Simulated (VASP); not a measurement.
# Hf8HO16 (a cell with a defect) in VASP: notebook

Runs on Hf8HO16 (a cell with a defect). Level: LDA. Tasks: single point.

All numbers are computed with VASP 6.6.1; they aren't measurements. Logs are shortened: lines on timing, memory, paths and dates and some standing lists are left out, and cuts for length are marked.

### Step 1. The cell of the first run

The cell holds a defect, 25 atoms: a = 7.192 Å, b = 7.352 Å, c = 7.330 Å, α = 58.66°, β = 60.82°, γ = 60.52°.

### Step 2. Single point, LDA

Input file INCAR:

```
SYSTEM = Hf8HO16
ALGO = Normal ; EDIFF = 1E-6
ENCUT = 520 ; GGA = CA
GGA_COMPAT = .False. ; ISIF = 2
ISMEAR = -1 ; LASPH = .True.
LCHARG = .True. ; LELF = .True.
LREAL = .False. ; LVHAR = .True.
LWAVE = .False. ; NBANDS = 106
NELECT = 176.0 ; NELM = 120
PREC = Accurate ; SIGMA = 0.01
```

Input file KPOINTS:

```
Automatic mesh
0
Gamma
  1 1 1
  0.25 0.25 0.25
```

Input file POSCAR:

```
Hf8HO16
1.0
    0.0000000000      5.0697034800      5.1017273300
    5.2943205200      0.0000000000      5.1017273300
    5.2943205200      5.0697034800      0.0000000000
Hf O H
8 16 1
Direct
    0.2530439100      0.0066313000      0.0207422100
    0.7380568800      0.5047227600      0.5253253600
    0.2767965100      0.4705053500      0.9899895000
    0.7699470000      0.9701796600      0.5028102300
    0.2229802500      0.0218807700      0.5083186000
    0.7257400900      0.5181914900      0.0127451100
    0.2555752400      0.4855994500      0.4780055300
    0.7451457300      0.9993036100      0.9589568200
    0.0358835900      0.3226139900      0.0383203300
    0.5339059000      0.8270404900      0.5420805000
    0.4110574700      0.4541091100      0.6661733500
    0.9138573800      0.9421214400      0.1651535500
    0.1045321800      0.3860098500      0.3463590200
    0.6059727800      0.8861755000      0.8488768900
    0.3371820200      0.6501684500      0.1132679700
    0.8427297100      0.1471088200      0.6096014600
    0.1312223700      0.8608770300      0.3994927900
    0.6390833000      0.3519506900      0.9047334200
    0.4005676200      0.0909369300      0.1406813300
    0.8990292200      0.5932438200      0.6380233700
    0.2149991600      0.1574386000      0.7086299500
    0.7121053300      0.6603110200      0.2082298200
    0.0752911300      0.7831327200      0.8439401100
    0.5870611300      0.2785823700      0.3327882000
    1.0086458800      0.7855913400      0.1810123200
```

Potentials or basis: VASP PAW LDA potentials, release 64 (Hf_pv, O, H).

Launch:

```sh
> cat potpaw_LDA.64/Hf_pv/POTCAR potpaw_LDA.64/O/POTCAR potpaw_LDA.64/H/POTCAR > POTCAR
> mpirun -np 1 vasp_std > vasp.out
```

OUTCAR:

```text
SYSTEM = Hf8HO16
   EDIFF = 1E-6
   ENCUT = 520
   GGA = CA
   ISIF = 2
   ISMEAR = -1
   LASPH = .True.
   LREAL = .False.
   NELECT = 176.0
   NELM = 120
   PREC = Accurate

 ion  position               nearest neighbor table
   1  0.253  0.007  0.021-  21 2.05   9 2.10  19 2.10  14 2.16  15 2.16  17 2.25  12 2.32   8 3.32
                             3 3.38   6 3.53   5 3.53   7 3.54   4 3.55   7 3.69   6 3.81   5 3.81
   2  0.738  0.505  0.525-  22 2.05  10 2.12  16 2.16  20 2.16  11 2.20  13 2.23  18 2.26   3 3.40
                             8 3.41   4 3.46   7 3.50   5 3.55   6 3.58   7 3.73   6 3.75   5 3.78
   3  0.277  0.471  0.990-  23 2.05  11 2.13  13 2.16  18 2.16  15 2.22  19 2.26   9 2.27   1 3.38
                             2 3.40   8 3.46   5 3.50   6 3.50   7 3.56   6 3.73   5 3.73   7 3.77
   4  0.770  0.970  0.503-  24 2.04  14 2.09  17 2.15  16 2.17  20 2.24  10 2.24  12 2.25   8 3.37
                             2 3.46   6 3.48   5 3.48   1 3.55   7 3.57   5 3.74   6 3.75   7 3.77
   5  0.223  0.022  0.508-  10 2.03  21 2.13  13 2.18  17 2.18  19 2.24  23 2.25  16 2.27   8 3.42
                             7 3.42   4 3.48   3 3.50   1 3.53   2 3.55   3 3.73   4 3.74   2 3.78
   6  0.726  0.518  0.013-   9 2.01  22 2.12  18 2.18  24 2.18  14 2.20  20 2.27  15 2.32   8 3.42
                             7 3.44   4 3.48   3 3.50   1 3.53   2 3.58   3 3.73   4 3.75   2 3.75
   7  0.256  0.486  0.478-  11 2.03  20 2.15  21 2.18  15 2.18  24 2.18  17 2.27  13 2.28   5 3.42
                             6 3.44   2 3.50   1 3.54   3 3.56   4 3.57   1 3.69   2 3.73   4 3.77
   8  0.745  0.999  0.959-  16 2.08  19 2.11  12 2.14  23 2.15  14 2.16  18 2.18  22 2.24   1 3.32
                             4 3.37   2 3.41   6 3.42   5 3.42   3 3.46   2 3.84
   9  0.036  0.323  0.038-   6 2.01   1 2.10   3 2.27
  10  0.534  0.827  0.542-   5 2.03   2 2.12   4 2.24
  11  0.411  0.454  0.666-   7 2.03   3 2.13   2 2.20
  12  0.914  0.942  0.165-  25 0.98   8 2.14   4 2.25   1 2.32
  13  0.105  0.386  0.346-   3 2.16   5 2.18   2 2.23   7 2.28
  14  0.606  0.886  0.849-   4 2.09   1 2.16   8 2.16   6 2.20
  15  0.337  0.650  0.113-   1 2.16   7 2.18   3 2.22   6 2.32
  16  0.843  0.147  0.610-   8 2.08   2 2.16   4 2.17   5 2.27
  17  0.131  0.861  0.399-   4 2.15   5 2.18   1 2.25   7 2.27
  18  0.639  0.352  0.905-   3 2.16   8 2.18   6 2.18   2 2.26
  19  0.401  0.091  0.141-   1 2.10   8 2.11   5 2.24   3 2.26
  20  0.899  0.593  0.638-   7 2.15   2 2.16   4 2.24   6 2.27
  21  0.215  0.157  0.709-   1 2.05   5 2.13   7 2.18
  22  0.712  0.660  0.208-   2 2.05   6 2.12   8 2.24
  23  0.075  0.783  0.844-   3 2.05   8 2.15   5 2.25
  24  0.587  0.279  0.333-   4 2.04   6 2.18   7 2.18
  25  0.009  0.786  0.181-  12 0.98

  LATTYP: Found a face centered orthorhombic cell.
 ALAT       =    10.1394069600
 B/A-ratio  =     1.0063167107
 C/A-ratio  =     1.0443057549

  Lattice vectors:

 A1 = (  -5.2943205200,   0.0000000000,  -5.1017273300)
 A2 = (  -5.2943205200,   5.0697034800,   0.0000000000)
 A3 = (   0.0000000000,   5.0697034800,  -5.1017273300)

Analysis of symmetry for initial positions (statically):
=====================================================================
 Subroutine PRICEL returns:
 Original cell was already a primitive cell.

 Routine SETGRP: Setting up the symmetry group for a
 face centered orthorhombic supercell.

 Subroutine GETGRP returns: Found  1 space group operations
 (whereof  1 operations were pure point group operations)
 out of a pool of  8 trial point group operations.

The static configuration has the point symmetry C_1 .

Analysis of symmetry for dynamics (positions and initial velocities):
=====================================================================
 Subroutine PRICEL returns:
 Original cell was already a primitive cell.

 Routine SETGRP: Setting up the symmetry group for a
 face centered orthorhombic supercell.

 Subroutine GETGRP returns: Found  1 space group operations
 (whereof  1 operations were pure point group operations)
 out of a pool of  8 trial point group operations.

The dynamic configuration has the point symmetry C_1 .

 Subroutine INISYM returns: Found  1 space group operations
 (whereof  1 operations are pure point group operations),
 and found     1 'primitive' translations

----------------------------------------------------------------------------------------

                                     Primitive cell

  volume of cell :     273.8672

  direct lattice vectors                    reciprocal lattice vectors
     0.000000000  5.069703480  5.101727330    -0.094440825  0.098625097  0.098006022
     5.294320520  0.000000000  5.101727330     0.094440825 -0.098625097  0.098006022
     5.294320520  5.069703480  0.000000000     0.094440825  0.098625097 -0.098006022

  length of vectors
[... 64 lines left out ...]

 Generating k-lattice:

[... 29 lines left out ...]
   NGXF,Y,Z  is equivalent  to a cutoff of  24.96, 25.32, 25.40 a.u.
 SYSTEM =  Hf8HO16
   PREC   = accura    normal or accurate (medium, high low for compatibility)
   ISTART =      0    job   : 0-new  1-cont  2-samecut
   ICHARG =      2    charge: 1-file 2-atom 10-const
   ISPIN  =      1    spin polarized calculation?
   LNONCOLLINEAR =      F non collinear calculations
   LSORBIT =      F    spin-orbit coupling
   LASPH  =      T    aspherical Exc in radial PAW
   ENCUT  =  520.0 eV  38.22 Ry    6.18 a.u.  13.37 13.67 13.63*2*pi/ulx,y,z
   NELM   =    120;   NELMIN=  2; NELMDL= -5     # of ELM steps
   EDIFF  = 0.1E-05   stopping-criterion for ELM
   LREAL  =      F    real-space projection
   EDIFFG = 0.1E-04   stopping-criterion for IOM
   NSW    =      0    number of steps for IOM
   IBRION =     -1    ionic relax: 0-MD 1-quasi-New 2-CG
   NFREE  =      0    steps in history (QN), initial steepest desc. (CG)
   ISIF   =      2    stress and relaxation
   ISYM   =      2    0-nonsym 1-usesym 2-fastsym
   POTIM  = 0.5000    time-step for ionic-motion
   TEBEG  =    0.0;   TEEND  =   0.0 temperature during run
   PSTRESS=    0.0 pullay stress
   NELECT =     176.0000    total number of electrons
   NUPDOWN=      -1.0000    fix difference up-down
   EMIN   =  10.00;   EMAX   =-10.00  energy-range for DOS
   EFERMI =   0.00;   METHOD = LEGACY
   ISMEAR =    -1;   SIGMA  =   0.01  broadening in eV -4-tet -1-fermi 0-gaus
   EFERMI_NEDOS =   21; number of points for ismear=-14 and -15
   IALGO  =     38    algorithm
   IMIX   =      4    mixing-type and parameters
     AMIX     =   0.40;   BMIX     =  1.00
     AMIX_MAG =   1.60;   BMIX_MAG =  1.00
  volume/ion in A,a.u.               =      10.95        73.93
  Fermi-wavevector in a.u.,A,eV,Ry     =   1.412751  2.669713 27.155408  1.995866
  Thomas-Fermi vector in A             =   2.534468
   LORBIT       =      0    0 simple, 1 ext, 2 COOP (PROOUT), +10 PAW based schemes
   GGA     = CA    functional components
   LHFCALC =     F    Hartree Fock is set to
   AEXX    =    0.0000 exact exchange contribution
   IVDW    =     0    specifies the selected vdW correction
   LEPSILON=     F    determine dielectric tensor
   LRPA    =     F    only Hartree local field effects (RPA)
 non-spin polarized calculation
  energy-cutoff  :      520.00
  volume of cell :      273.87
 maximum number of plane-waves:      7389
 NGX is ok and might be reduce to    54
   NGX = 27   NGY = 27   NGZ = 27

 number of electron     176.0000011 magnetization

 Free energy of the ion-electron system (eV)
  ---------------------------------------------------
  ext. energy  EPLUGINS =         0.00000000
  ---------------------------------------------------
  free energy    TOTEN  =      -272.48166122 eV

  energy without entropy =     -272.48166122  energy(sigma->0) =     -272.48166122

 E-fermi :   3.3543     XC(G=0): -12.0608

 val. band max:        3.0527292411   @ k =   0.2500   0.2500   0.2500
 cond. band min:       7.3585928357   @ k =   0.0000  -0.2500  -0.0000
 fundamental gap:      4.3058635945
 Fermi energy:         3.3543362601

 k-point     1 :       0.2500    0.2500    0.2500
  band No.  band energies     occupation
      1     -26.4298      2.00000
      2     -26.3333      2.00000
      3     -26.2870      2.00000
      4     -26.2559      2.00000
      5     -26.2405      2.00000
      6     -26.2241      2.00000
[... 401 lines left out ...]
     99       8.7241      0.00000
    100       8.7585      0.00000
 [bands above 100 left out]

------------------------ aborting loop because EDIFF is reached ----------------------------------------

  FORCE on cell =-STRESS in cart. coord.  units (eV):
  Direction    XX          YY          ZZ          XY          YZ          ZX
  --------------------------------------------------------------------------------------
  -------------------------------------------------------------------------------------
  Total      -35.8256280    -34.3664788    -32.8678729      1.6690646      1.4954995     -0.7588547
  in kB     -209.5870120   -201.0507009   -192.2835599      9.7643583      8.7489679     -4.4394504
  external PRESSURE =    -200.9737576 kB  Pullay stress =       0.0000000 kB

 VOLUME and BASIS-vectors are now :
 -----------------------------------------------------------------------------
  energy-cutoff  :      520.00
  volume of cell :      273.87
      direct lattice vectors                 reciprocal lattice vectors
     0.000000000  5.069703480  5.101727330    -0.094440825  0.098625097  0.098006022
     5.294320520  0.000000000  5.101727330     0.094440825 -0.098625097  0.098006022
     5.294320520  5.069703480  0.000000000     0.094440825  0.098625097 -0.098006022

 POSITION                                       TOTAL-FORCE (eV/Angst)
 -----------------------------------------------------------------------------------
      0.14492      1.38801      1.32479         0.216733      0.061937      0.153031
      5.45340      6.40497      6.34032         0.178163      0.038666      0.120041
      7.73233      6.42223      3.81253        -0.106675      0.037996     -0.074002
      7.79848      6.45250      8.87765        -0.111492      0.020932     -0.018706
      2.80705      3.70747      1.24921        -0.056898     -0.066023      0.016800
      2.81095      3.74390      6.34620        -0.107542     -0.003118     -0.046318
[... 17 lines left out ...]
      3.23679      4.66336      4.41628         0.132823      0.107416      0.183263
      5.11751      0.96151      4.05198        -0.456997      0.322798     -0.131226
 -----------------------------------------------------------------------------------
    total drift:                                0.000435      0.000179      0.000096

  FREE ENERGIE OF THE ION-ELECTRON SYSTEM (eV)
  ---------------------------------------------------
  free  energy   TOTEN  =      -272.4816612166 eV

  energy  without entropy=     -272.4816612166  energy(sigma->0) =     -272.48166122
```

Run time: 6.2 min. Hardware: 1 thread of Intel Xeon 8259CL, shared host; peak memory 0.37 GiB.

What came out:

```
Free energy   : -272.4817 eV
Largest force : 0.600 eV/Å
```

Forces on the atoms (eV/Å):
```
Hf   0.217  0.062  0.153
Hf   0.178  0.039  0.120
Hf  -0.107  0.038 -0.074
Hf  -0.111  0.021 -0.019
Hf  -0.057 -0.066  0.017
Hf  -0.108 -0.003 -0.046
Hf  -0.126  0.037 -0.067
Hf  -0.206 -0.084 -0.152
O   -0.040 -0.073  0.152
O   -0.042 -0.063  0.087
O    0.083 -0.041 -0.054
O    0.493 -0.320  0.121
O   -0.067  0.172 -0.032
O    0.003  0.177  0.046
O    0.151  0.008 -0.042
O    0.136  0.074 -0.069
O    0.038 -0.093 -0.085
O   -0.008 -0.130 -0.158
O   -0.010 -0.243  0.062
O   -0.004 -0.194  0.044
O   -0.082  0.056 -0.088
O   -0.094  0.061 -0.138
O    0.086  0.134  0.171
O    0.133  0.107  0.183
H   -0.457  0.323 -0.131
```

Caveat: the cell carries a net charge on a neutralising background, which shifts energy and pressure; the cell is charged against a uniform background, so pressure and absolute levels hang on convention; spin-orbit coupling is left out, which moves the levels of the heavy elements.

### Step 3. Single point, LDA

Input file INCAR:

```
ALGO = Normal
EDIFF = 1E-6
ENCUT = 520
GGA_COMPAT = False
ISIF = 2
ISMEAR = -1
LASPH = True
LCHARG = False
LREAL = False
LWAVE = False
NBANDS = 106
NELECT = 176.0
NELM = 120
PREC = Accurate
SIGMA = 0.01
```

KPOINTS is that of step 2.

Input file POSCAR:

```
Hf8HO16
1.0
    0.0000000000      5.0697034800      5.1017273300
    5.2943205200      0.0000000000      5.1017273300
    5.2943205200      5.0697034800      0.0000000000
Hf O H
8 16 1
Direct
    0.2459071200     -0.0062503000      0.0248423800
    0.7434157000      0.4922567900      0.5397885500
    0.2683414400      0.4720987200      0.9926651700
    0.7742985500      0.9665693400      0.4922548900
    0.2299721100      0.0144951900      0.5069463700
    0.7303778800      0.5168704000      0.0053113600
    0.2588412200      0.4827781200      0.4752848600
    0.7454752300      1.0120735400      0.9482265500
    0.0358956800      0.3209601500      0.0430193800
    0.5401625300      0.8245743900      0.5429063900
    0.4167833100      0.4565423900      0.6622301600
    0.9080130700      0.9298541200      0.1697827400
    0.1180642500      0.3740804300      0.3501354100
    0.6149276200      0.8762712100      0.8532978100
    0.3519658300      0.6402781900      0.1148208000
    0.8466339300      0.1475810900      0.6033002200
    0.1328594900      0.8543844400      0.4008929400
    0.6373591400      0.3545555800      0.9074524300
    0.4038152200      0.0844168600      0.1353740300
    0.9034469100      0.5801697500      0.6464464300
    0.2180887400      0.1531931400      0.7105368400
    0.7620772000      0.6702954800      0.2043807700
    0.0850030200      0.7855194300      0.8317931600
    0.5952399200      0.2846126700      0.3336559200
    0.8681246200      0.7524924300      0.2042924900
```

Potentials or basis: VASP PAW LDA potentials, release 64 (Hf_pv, O, H).

Launch:

```sh
> cat potpaw_LDA.64/Hf_pv/POTCAR potpaw_LDA.64/O/POTCAR potpaw_LDA.64/H/POTCAR > POTCAR
> mpirun -np 1 vasp_std > vasp.out
```

It took 6.4 min on 1 thread of Intel Xeon 8259CL, shared host; peak memory 0.37 GiB.

The run converged. Its results:

| Property | Result |
| --- | --- |
| Free energy | -271.6765 eV |
| Largest force | 0.299 eV/Å |

Forces in eV/Å, atoms in the order of the input:
```
Hf   0.173  0.079  0.128
Hf   0.212  0.108  0.050
Hf  -0.108 -0.027 -0.079
Hf  -0.173 -0.015 -0.029
Hf  -0.048 -0.069 -0.059
Hf  -0.208 -0.119 -0.179
Hf  -0.152 -0.002 -0.084
Hf  -0.144 -0.080 -0.116
O   -0.014 -0.078  0.195
O   -0.005 -0.048  0.113
O    0.055  0.023  0.006
O    0.119 -0.057 -0.051
O   -0.060  0.200 -0.009
O   -0.010  0.220  0.073
O    0.162  0.054  0.031
O    0.214  0.109 -0.030
O    0.046 -0.110 -0.114
O   -0.113 -0.125 -0.070
O   -0.029 -0.201  0.050
O    0.031 -0.217  0.012
O   -0.095  0.067 -0.113
O   -0.052 -0.028 -0.168
O    0.030  0.151  0.188
O    0.114  0.090  0.113
H    0.056  0.075  0.143
```

Levels at points of the mesh, in eV from the Fermi level:
```csv
k point,band 86,band 87,band 88,band 89,band 90,band 91
"(0.25, 0.25, 0.25)",-0.61,-0.46,-0.31,3.95,4.27,4.35
```

Caveat: the cell carries a net charge on a neutralising background, which shifts energy and pressure; the cell is charged against a uniform background, so pressure and absolute levels hang on convention; spin-orbit coupling is left out, which moves the levels of the heavy elements.

### Step 4. Single point, LDA

Input file INCAR:

```
SYSTEM = Hf8HO16
PREC = Accurate
ENCUT = 520
EDIFF = 1E-6
ISMEAR = -1
SIGMA = 0.01
LREAL = .FALSE.
LASPH = .TRUE.
NELM = 120
ALGO = Normal
ISIF = 2
LWAVE = .FALSE.
LCHARG = .FALSE.
NBANDS = 106
NELECT = 176.0
GGA_COMPAT = .FALSE.
```

KPOINTS is that of step 3.

Input file POSCAR:

```
Hf8HO16
1.0
    0.0000000000      5.0697034800      5.1017273300
    5.2943205200      0.0000000000      5.1017273300
    5.2943205200      5.0697034800      0.0000000000
Hf O H
8 16 1
Direct
    0.2467008000     -0.0071439400      0.0260408900
    0.7424168200      0.5033306700      0.5258185900
    0.2889844800      0.4746284600      0.9867422000
    0.7747500100      0.9705551400      0.4909610300
    0.2250148700      0.0187946500      0.5129143900
    0.7072036800      0.5370420100      0.0011017900
    0.2568742200      0.4877372100      0.4791052600
    0.7564622300      0.9885798400      0.9754609900
    0.0253386300      0.3255396700      0.0563714100
    0.5357745800      0.8247876400      0.5443675600
    0.4076648800      0.4600667900      0.6669859300
    0.9108820500      0.9556449000      0.1657802000
    0.1039054400      0.3835596700      0.3425673200
    0.6025824700      0.8873672700      0.8469231900
    0.3470332000      0.6447828000      0.1123185100
    0.8438149900      0.1456628500      0.6123217100
    0.1364791100      0.8589510600      0.4013400300
    0.6392938400      0.3564255900      0.9019892300
    0.3973450500      0.0954679300      0.1357328300
    0.9011935800      0.5884949500      0.6462132400
    0.2060240000      0.1651958400      0.7151339200
    0.7120505400      0.6545344500      0.2093176000
    0.0832202800      0.7825759700      0.8412405800
    0.5796951600      0.2832952100      0.3390204900
    0.9884186700      0.3135379300      0.2100100300
```

Launch:

```sh
> cat potpaw_LDA.64/Hf_pv/POTCAR potpaw_LDA.64/O/POTCAR potpaw_LDA.64/H/POTCAR > POTCAR
> mpirun -np 1 vasp_std > vasp.out
```

It took 5.3 min on 1 thread of Intel Xeon 8259CL, shared host; peak memory 0.37 GiB.

It converged, with:

```
Free energy   : -272.4818 eV
Largest force : 0.535 eV/Å
```

Forces on the atoms (eV/Å):
```
Hf   0.072  0.072  0.084
Hf   0.197  0.042  0.103
Hf  -0.112  0.043  0.020
Hf  -0.148 -0.027 -0.065
Hf  -0.051 -0.014 -0.103
Hf  -0.040 -0.182 -0.034
Hf  -0.166  0.134 -0.040
Hf  -0.140  0.008 -0.012
O   -0.372 -0.323  0.208
O   -0.013 -0.053  0.113
O    0.127 -0.076 -0.055
O    0.093 -0.043 -0.044
O   -0.099  0.118 -0.100
O   -0.108  0.229 -0.142
O    0.043  0.040  0.075
O    0.121  0.055  0.048
O    0.054 -0.151 -0.085
O    0.108 -0.138 -0.117
O   -0.011 -0.172  0.021
O    0.070 -0.226  0.032
O   -0.140  0.084 -0.086
O   -0.101  0.077 -0.131
O    0.085  0.075  0.227
O    0.121  0.127  0.149
H    0.410  0.300 -0.067
```

Levels at points of the mesh, in eV from the Fermi level:
```csv
k point,band 86,band 87,band 88,band 89,band 90,band 91
"(0.25, 0.25, 0.25)",-0.68,-0.46,-0.35,4.10,4.27,4.39
```

Caveat: the cell carries a net charge on a neutralising background, which shifts energy and pressure; the cell is charged against a uniform background, so pressure and absolute levels hang on convention; spin-orbit coupling is left out, which moves the levels of the heavy elements.
